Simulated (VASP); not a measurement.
# Ge (Fd-3m) in VASP: single point with LDA

Aim: the single point of Ge with LDA.

All numbers are computed with VASP 6.6.1; they aren't measurements. Logs are shortened: lines on timing, memory, paths and dates and some standing lists are left out, and cuts for length are marked.

### Step 1. The cell of the first run

The structure is cubic, space group Fd-3m (No. 227). Conventional cell: a = 5.622 Å, b = 5.622 Å, c = 5.622 Å, α = 90.00°, β = 90.00°, γ = 90.00°. Within 3.2 Å of Ge (site symmetry -43m) lie 4 Ge at 2.43 Å.

### Step 2. Single point, LDA

Input file INCAR:

```
ALGO = Normal
EDIFF = 1E-6
ENCUT = 500
GGA_COMPAT = False
ISIF = 2
ISMEAR = 0
LASPH = True
LCHARG = False
LREAL = False
LWAVE = False
NBANDS = 21
NELM = 120
PREC = Accurate
SIGMA = 0.1
```

Input file KPOINTS:

```
k-points
0
Gamma
  12 12 12
```

Input file POSCAR:

```
Ge
1.0
    0.0000000000      2.8107739350      2.8107739350
    2.8107739350      0.0000000000      2.8107739350
    2.8107739350      2.8107739350      0.0000000000
Ge
2
Direct
    0.0000000000      0.0000000000      0.0000000000
    0.2500000000      0.2500000000      0.2500000000
```

Potentials or basis: VASP PAW LDA potentials, release 64 (Ge_d).

Launch:

```sh
> cat potpaw_LDA.64/Ge_d/POTCAR > POTCAR
> mpirun -np 1 vasp_std > vasp.out
```

OUTCAR:

```text
EDIFF = 1E-6
   ENCUT = 500
   ISIF = 2
   ISMEAR = 0
   LASPH = True
   LREAL = False
   NELM = 120
   PREC = Accurate

 ion  position               nearest neighbor table
   1  0.000  0.000  0.000-   2 2.43   2 2.43   2 2.43   2 2.43
   2  0.250  0.250  0.250-   1 2.43   1 2.43   1 2.43   1 2.43

  LATTYP: Found a face centered cubic cell.
 ALAT       =     5.6215478700

  Lattice vectors:

 A1 = (   0.0000000000,   2.8107739350,   2.8107739350)
 A2 = (   2.8107739350,   0.0000000000,   2.8107739350)
 A3 = (   2.8107739350,   2.8107739350,   0.0000000000)

Analysis of symmetry for initial positions (statically):
=====================================================================
 Subroutine PRICEL returns:
 Original cell was already a primitive cell.

 Routine SETGRP: Setting up the symmetry group for a
 face centered cubic supercell.

 Subroutine GETGRP returns: Found 48 space group operations
 (whereof 24 operations were pure point group operations)
 out of a pool of 48 trial point group operations.

The static configuration has the point symmetry T_d .
 The point group associated with its full space group is O_h .

Analysis of symmetry for dynamics (positions and initial velocities):
=====================================================================
 Subroutine PRICEL returns:
 Original cell was already a primitive cell.

 Routine SETGRP: Setting up the symmetry group for a
 face centered cubic supercell.

 Subroutine GETGRP returns: Found 48 space group operations
 (whereof 24 operations were pure point group operations)
 out of a pool of 48 trial point group operations.

The dynamic configuration has the point symmetry T_d .
 The point group associated with its full space group is O_h .

 Subroutine INISYM returns: Found 48 space group operations
 (whereof 24 operations are pure point group operations),
 and found     1 'primitive' translations

----------------------------------------------------------------------------------------

                                     Primitive cell

  volume of cell :      44.4128

  direct lattice vectors                    reciprocal lattice vectors
     0.000000000  2.810773935  2.810773935    -0.177886949  0.177886949  0.177886949
     2.810773935  0.000000000  2.810773935     0.177886949 -0.177886949  0.177886949
     2.810773935  2.810773935  0.000000000     0.177886949  0.177886949 -0.177886949

  length of vectors
     3.975034620  3.975034620  3.975034620     0.308109234  0.308109234  0.308109234

  position of ions in fractional coordinates (direct lattice)
     0.000000000  0.000000000  0.000000000
     0.250000000  0.250000000  0.250000000

  ion indices of the primitive-cell ions
   primitive index   ion index
                 1           1
                 2           2

----------------------------------------------------------------------------------------

 KPOINTS: k-points

Automatic generation of k-mesh.
 Grid dimensions read from file:
 generate k-points for:   12   12   12

 Generating k-lattice:

  Cartesian coordinates                     Fractional coordinates (reciprocal lattice)
    -0.014823912  0.014823912  0.014823912     0.083333333  0.000000000  0.000000000
     0.014823912 -0.014823912  0.014823912     0.000000000  0.083333333  0.000000000
     0.014823912  0.014823912 -0.014823912     0.000000000  0.000000000  0.083333333

  Length of vectors
     0.025675769  0.025675769  0.025675769

  Shift w.r.t. Gamma in fractional coordinates (k-lattice)
     0.000000000  0.000000000  0.000000000

 Subroutine IBZKPT returns following result:
 ===========================================

 Found     72 irreducible k-points:

 Following reciprocal coordinates:
            Coordinates               Weight
  0.000000  0.000000  0.000000      1.000000
  0.083333  0.000000  0.000000      8.000000
  0.166667  0.000000  0.000000      8.000000
  0.250000  0.000000  0.000000      8.000000
  0.333333  0.000000  0.000000      8.000000
  0.416667  0.000000  0.000000      8.000000
[... 16 lines left out ...]
  0.500000  0.166667  0.000000     24.000000
 -0.416667  0.166667  0.000000     24.000000
 [... further k-points ...]
   k-points           NKPTS =     72   k-points in BZ     NKDIM =     72   number of bands    NBANDS=     21
   number of dos      NEDOS =    301   number of ions     NIONS =      2
   total plane-waves  NPLWV =  27000
   dimension x,y,z NGX =    30 NGY =   30 NGZ =   30
   dimension x,y,z NGXF=    60 NGYF=   60 NGZF=   60
   ions per type =               2
   NGX,Y,Z   is equivalent  to a cutoff of  12.55, 12.55, 12.55 a.u.
   NGXF,Y,Z  is equivalent  to a cutoff of  25.09, 25.09, 25.09 a.u.
 SYSTEM =  unknown system
   PREC   = accura    normal or accurate (medium, high low for compatibility)
   ISTART =      0    job   : 0-new  1-cont  2-samecut
   ICHARG =      2    charge: 1-file 2-atom 10-const
   ISPIN  =      1    spin polarized calculation?
   LNONCOLLINEAR =      F non collinear calculations
   LSORBIT =      F    spin-orbit coupling
   LASPH  =      T    aspherical Exc in radial PAW
   ENCUT  =  500.0 eV  36.75 Ry    6.06 a.u.   7.25  7.25  7.25*2*pi/ulx,y,z
   NELM   =    120;   NELMIN=  2; NELMDL= -5     # of ELM steps
   EDIFF  = 0.1E-05   stopping-criterion for ELM
   LREAL  =      F    real-space projection
   EDIFFG = 0.1E-04   stopping-criterion for IOM
   NSW    =      0    number of steps for IOM
   IBRION =     -1    ionic relax: 0-MD 1-quasi-New 2-CG
   NFREE  =      0    steps in history (QN), initial steepest desc. (CG)
   ISIF   =      2    stress and relaxation
   ISYM   =      2    0-nonsym 1-usesym 2-fastsym
   POTIM  = 0.5000    time-step for ionic-motion
   TEBEG  =    0.0;   TEEND  =   0.0 temperature during run
   PSTRESS=    0.0 pullay stress
   NELECT =      28.0000    total number of electrons
   NUPDOWN=      -1.0000    fix difference up-down
   EMIN   =  10.00;   EMAX   =-10.00  energy-range for DOS
   EFERMI =   0.00;   METHOD = LEGACY
   ISMEAR =     0;   SIGMA  =   0.10  broadening in eV -4-tet -1-fermi 0-gaus
   EFERMI_NEDOS =   21; number of points for ismear=-14 and -15
   IALGO  =     38    algorithm
   IMIX   =      4    mixing-type and parameters
     AMIX     =   0.40;   BMIX     =  1.00
     AMIX_MAG =   1.60;   BMIX_MAG =  1.00
  volume/ion in A,a.u.               =      22.21       149.86
  Fermi-wavevector in a.u.,A,eV,Ry     =   1.403756  2.652714 26.810697  1.970531
  Thomas-Fermi vector in A             =   2.526386
   LORBIT       =      0    0 simple, 1 ext, 2 COOP (PROOUT), +10 PAW based schemes
   GGA     = CA    functional components
   LHFCALC =     F    Hartree Fock is set to
   AEXX    =    0.0000 exact exchange contribution
   IVDW    =     0    specifies the selected vdW correction
   LEPSILON=     F    determine dielectric tensor
   LRPA    =     F    only Hartree local field effects (RPA)
 non-spin polarized calculation
 Gauss-broadening in eV      SIGMA  =   0.10
  energy-cutoff  :      500.00
  volume of cell :       44.41
 maximum number of plane-waves:      1158
 NGX is ok and might be reduce to    30

 number of electron      28.0000032 magnetization

 Free energy of the ion-electron system (eV)
  ---------------------------------------------------
  ext. energy  EPLUGINS =         0.00000000
  ---------------------------------------------------
  free energy    TOTEN  =       -10.39085754 eV

  energy without entropy =      -10.39063992  energy(sigma->0) =      -10.39074873

 E-fermi :   4.9463     XC(G=0): -10.3796

 val. band max:        4.9459969612   @ k =   0.0000   0.0000   0.0000
 cond. band min:       5.0386926338   @ k =   0.5000   0.0000   0.0000
 fundamental gap:      0.0926956726
 Fermi energy:         4.9462989913

 k-point     1 :       0.0000    0.0000    0.0000
  band No.  band energies     occupation
      1     -20.0551      2.00000
      2     -20.0551      2.00000
      3     -20.0551      2.00000
      4     -20.0168      2.00000
      5     -20.0168      2.00000
      6     -19.7955      2.00000
[... 13 lines left out ...]
     20      14.5162      0.00000
     21      14.5162      0.00000

 k-point     2 :       0.0833    0.0000    0.0000
  band No.  band energies     occupation
      1     -20.0596      2.00000
      2     -20.0596      2.00000
      3     -20.0539      2.00000
      4     -20.0107      2.00000
      5     -20.0107      2.00000
      6     -19.8024      2.00000
[... 13 lines left out ...]
     20      13.8879      0.00000
     21      13.8879      0.00000

 k-point     3 :       0.1667    0.0000    0.0000
  band No.  band energies     occupation
      1     -20.0676      2.00000
      2     -20.0676      2.00000
      3     -20.0506      2.00000
      4     -19.9985      2.00000
      5     -19.9985      2.00000
      6     -19.8130      2.00000
[... 13 lines left out ...]
     20      13.3023      0.00000
     21      13.3023      0.00000

 k-point     4 :       0.2500    0.0000    0.0000
  band No.  band energies     occupation
      1     -20.0742      2.00000
      2     -20.0742      2.00000
      3     -20.0460      2.00000
      4     -19.9867      2.00000
      5     -19.9867      2.00000
      6     -19.8220      2.00000
[... 13 lines left out ...]
     20      13.2796      0.00000
     21      13.2796      0.00000

 k-point     5 :       0.3333    0.0000    0.0000
  band No.  band energies     occupation
      1     -20.0782      2.00000
      2     -20.0782      2.00000
      3     -20.0414      2.00000
      4     -19.9784      2.00000
      5     -19.9784      2.00000
      6     -19.8278      2.00000
[... 13 lines left out ...]
     20      13.9338      0.00000
     21      13.9338      0.00000

 k-point     6 :       0.4167    0.0000    0.0000
  band No.  band energies     occupation
      1     -20.0802      2.00000
      2     -20.0802      2.00000
      3     -20.0379      2.00000
      4     -19.9741      2.00000
      5     -19.9741      2.00000
      6     -19.8304      2.00000
[... 13 lines left out ...]
     20      15.1126      0.00000
     21      15.1126      0.00000

 k-point     7 :       0.5000    0.0000    0.0000
  band No.  band energies     occupation
      1     -20.0807      2.00000
      2     -20.0807      2.00000
      3     -20.0367      2.00000
      4     -19.9729      2.00000
      5     -19.9729      2.00000
      6     -19.8311      2.00000
[... 13 lines left out ...]
     20      16.0579      0.00000
     21      16.1898      0.00000
[... 291 lines left out ...]
      1     -20.0762      2.00000
      2     -20.0704      2.00000
      3     -20.0562      2.00000
      4     -19.9901      2.00000
      5     -19.9623      2.00000
      6     -19.8650      2.00000
[... 13 lines left out ...]
     20      14.1316      0.00000
     21      14.9738      0.00000

 k-point    21 :       0.3333    0.1667    0.0000
  band No.  band energies     occupation
      1     -20.0864      2.00000
      2     -20.0759      2.00000
      3     -20.0440      2.00000
      4     -19.9786      2.00000
      5     -19.9506      2.00000
      6     -19.8755      2.00000
[... 13 lines left out ...]
     20      14.5772      0.00000
     21      15.2845      0.00000

 k-point    22 :       0.4167    0.1667    0.0000
  band No.  band energies     occupation
      1     -20.0940      2.00000
      2     -20.0806      2.00000
      3     -20.0306      2.00000
      4     -19.9679      2.00000
      5     -19.9461      2.00000
      6     -19.8774      2.00000
[... 13 lines left out ...]
     20      15.1773      0.00000
     21      16.1654      0.00000

 k-point    23 :       0.5000    0.1667    0.0000
  band No.  band energies     occupation
      1     -20.0982      2.00000
      2     -20.0844      2.00000
      3     -20.0192      2.00000
      4     -19.9586      2.00000
      5     -19.9499      2.00000
      6     -19.8700      2.00000
[... 13 lines left out ...]
     20      15.9397      0.00000
     21      16.2210      0.00000

 k-point    24 :      -0.4167    0.1667    0.0000
  band No.  band energies     occupation
      1     -20.0984      2.00000
      2     -20.0870      2.00000
      3     -20.0132      2.00000
      4     -19.9597      2.00000
      5     -19.9519      2.00000
      6     -19.8558      2.00000
[... 13 lines left out ...]
     20      14.6466      0.00000
     21      15.2288      0.00000

 [... further k-points ...]

------------------------ aborting loop because EDIFF is reached ----------------------------------------

  FORCE on cell =-STRESS in cart. coord.  units (eV):
  Direction    XX          YY          ZZ          XY          YZ          ZX
  --------------------------------------------------------------------------------------
  -------------------------------------------------------------------------------------
  Total        0.0428542      0.0428542      0.0428542      0.0000000     -0.0000000      0.0000000
  in kB        1.5459544      1.5459544      1.5459544      0.0000000     -0.0000000      0.0000000
  external PRESSURE =       1.5459544 kB  Pullay stress =       0.0000000 kB

 VOLUME and BASIS-vectors are now :
 -----------------------------------------------------------------------------
  energy-cutoff  :      500.00
  volume of cell :       44.41
      direct lattice vectors                 reciprocal lattice vectors
     0.000000000  2.810773935  2.810773935    -0.177886949  0.177886949  0.177886949
     2.810773935  0.000000000  2.810773935     0.177886949 -0.177886949  0.177886949
     2.810773935  2.810773935  0.000000000     0.177886949  0.177886949 -0.177886949

 POSITION                                       TOTAL-FORCE (eV/Angst)
 -----------------------------------------------------------------------------------
      0.00000      0.00000      0.00000        -0.000000     -0.000000     -0.000000
      1.40539      1.40539      1.40539         0.000000      0.000000      0.000000
 -----------------------------------------------------------------------------------
    total drift:                                0.000000     -0.000000      0.000000

  FREE ENERGIE OF THE ION-ELECTRON SYSTEM (eV)
  ---------------------------------------------------
  free  energy   TOTEN  =       -10.3908575353 eV

  energy  without entropy=      -10.3906399154  energy(sigma->0) =      -10.39074873
```

It took 32 s on 1 thread of Intel Xeon Platinum 8488C (Sapphire Rapids), shared host; peak memory 0.17 GiB.

What came out:

```yaml
Free_energy: -10.3909 eV
Pressure: 0.2 GPa
Band_gap_on_the_k_mesh: 0.03 eV
```

Caveat: the smearing spreads over this small gap. A k mesh can miss the band edges.

The gap in the log of VASP goes by the Fermi energy; the results here count the filled bands.